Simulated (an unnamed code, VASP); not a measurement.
# One calculation of Na2SCl2, two programs

```
Na Cl S
1.0
     4.02738    0.00000    0.00000
     0.00000    4.02738    0.00000
     0.00000    0.00000   19.87761
Na Cl S
2 2 1
Direct
  0.50000 0.50000 0.20123
  0.00000 0.00000 0.34095
  0.00000 0.00000 0.20123
  0.50000 0.50000 0.34600
  0.00000 0.00000 0.48535
```

Alike in both runs: task single point; functional PBE; k mesh 7 × 7 × 1; occupations gaussian, width 0.05 eV; collinear spin.

```csv
,VASP,unnamed code
version,VASP 6.6.1,unnamed code
potentials or method,"VASP PAW PBE potentials, release 64 (Na_pv, Cl, S)","scalar-relativistic, plane waves, PAW"
plane-wave cutoff (eV),450,420
valence electrons in the cell,34,38
```

The unnamed code gave:

| Property | Result |
| --- | --- |
| gap on the k mesh at the Fermi level (eV) | none |
| rms of the force components (eV/Å) | 0.098 |
| net moment per atom (μB) | 0.40 |
| size of the moment on the site where the two differ most (μB) | 1.50 |

Task: Which values does VASP return?

Result: gap on the k mesh at the Fermi level (eV): none; rms of the force components (eV/Å): 0.098; net moment per atom (μB): 0.40; size of the moment on the site where the two differ most (μB): 1.13.

Site moments also hang on the region over which each program counts them. A gap of «none» marks a metal or a gap that the smearing closes. VASP's potentials hold 34 valence electrons a cell and the unnamed code's 38, so a difference there can come from the potentials and not from the codes. The unnamed code's warnings: xc potential rough in thin density.

Run times:

|  | VASP | unnamed code |
| --- | --- | --- |
| wall time | not given | 16 s |
| run on | 4 cores (one MPI rank each) | 1 thread |
| processor | AMD EPYC 7R13 (Zen 3) | Intel Xeon 6975P-C (Granite Rapids) |
| launch command | `mpirun -np 4 vasp_std > vasp.out` | `dft run input.yaml --threads 1 --pin off --max-ram 3072MiB --backend cpu --events-out ev --progress --plain --runs-dir out` |

Each time is that of a single run on a shared host, so it is rough. A run may also have computed things that aren't shown. The unnamed code was a development build.
